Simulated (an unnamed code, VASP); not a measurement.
Ta2AlC2N in VASP and in the unnamed code

Contents of INCAR:

```
SYSTEM = Ta2AlC2N
ALGO     = Normal         ! electronic algorithm
EDIFF    = 1E-7           ! SCF threshold, eV
EDIFFG   = -0.04          ! ionic threshold
ENCUT    = 700            ! plane-wave cutoff, eV
GGA      = PE             ! functional
GGA_COMPAT= .FALSE.      
IBRION   = 2              ! ionic algorithm
ISIF     = 3              ! what is computed and relaxed
ISMEAR   = 0              ! smearing method
LASPH    = .TRUE.         ! aspherical terms in the spheres
LCHARG   = .FALSE.        ! write CHGCAR
LREAL    = .FALSE.        ! projectors in reciprocal space
LWAVE    = .FALSE.        ! write WAVECAR
NELM     = 120            ! most SCF steps
NELMIN   = 4            
NSW      = 90             ! ionic steps
PREC     = Accurate       ! precision mode
SIGMA    = 0.1            ! smearing width, eV
```

File KPOINTS:

```
k-points
0
G
  6 6 6
  0 0 0
```

POSCAR

```
Ta2AlC2N
1.0
   -1.9423436500      1.9423436500      5.1790373600
    1.9423436500     -1.9423436500      5.1790373600
    1.9423436500      1.9423436500     -5.1790373600
Ta Al C N
2 1 2 1
Direct
    0.6457520100      0.6457520100      0.0000000000
    0.3542479900      0.3542479900      0.0000000000
    0.0000000000      0.0000000000      0.0000000000
    0.2500000000      0.7500000000      0.5000000000
    0.7500000000      0.2500000000      0.5000000000
    0.5000000000      0.5000000000      0.0000000000
```

Input for the unnamed code:

```yaml
crystal:
  lattice:
    - [-1.94234365, 1.94234365, 5.17903736]
    - [1.94234365, -1.94234365, 5.17903736]
    - [1.94234365, 1.94234365, -5.17903736]
  atoms:
    - { symbol: Ta, position: [0.64575201, 0.64575201, 0.0] }
    - { symbol: Ta, position: [0.35424799, 0.35424799, 0.0] }
    - { symbol: Al, position: [0.0, 0.0, 0.0] }
    - { symbol: C, position: [0.25, 0.75, 0.5] }
    - { symbol: C, position: [0.75, 0.25, 0.5] }
    - { symbol: "N", position: [0.5, 0.5, 0.0] }
basis:
  ecutwfc: 420
kpoints:
  mp_grid: { grid: [6, 6, 6] }
hamiltonian:
  xc: pbe
scf:
  occupations: { method: gaussian, width: 0.1 }
  lower_state_search: "off"
output:
  forces: true
  stress: true
  eigenvalues: true
relax:
  adjacent_minimum: "off"
  f_tol: 0.04
  max_steps: 70
  cell: { stress_tol: 0.4 }
```

Change from the starting cell: species swapped into the SmB2Rh2C type (I4/mmm, No. 139).

Alike in both runs: task relaxation of cell and atoms; functional PBE; k mesh 6 × 6 × 6; occupations gaussian, width 0.1 eV; no spin polarisation.

|  | VASP | unnamed code |
| --- | --- | --- |
| version | VASP 6.6.1 | unnamed code |
| potentials or method | VASP PAW PBE potentials, release 64 (Ta_sv_GW, Al, C, N) | scalar-relativistic, plane waves, PAW |
| plane-wave cutoff (eV) | 700 | 420 |
| valence electrons in the cell | 42 | 42 |

```tsv
	VASP	unnamed code	unnamed code less VASP
gap on the k mesh at the Fermi level, each at its own relaxed structure (eV)	none	none	-
relaxed volume (Å³/atom)	17.33	14.30	-3.025
relaxed length of the cell vector where the two differ most in proportion (Å)	7.439	5.826	-1.6126
```

A gap of «none» marks a metal or a gap that the smearing closes. One of these differences is far larger than is usual between the two programs; its cause wasn't traced.

The k mesh is coarse, so the values compare programs but aren't converged. Neither program's run includes spin-orbit coupling. Noted on VASP's run: the volume moved by over 15 %.

How long it took:

|  | VASP | unnamed code |
| --- | --- | --- |
| wall time | not given | 70 s |
| run on | 1 core | 1 thread |
| processor | Intel Xeon Platinum 8375C (Ice Lake) | Intel Xeon at 2.5 GHz (Skylake/Cascade Lake) |
| launch command | `mpirun -np 1 vasp_std > vasp.out` | `dft run input.yaml --threads 1 --pin off --max-ram 2560MiB --backend cpu --events-out ev --progress --plain --runs-dir out` |

Each time is that of a single run on a shared host, so it is rough. The unnamed code's time covers its whole relaxation, of 7 steps. The unnamed code was a development build.
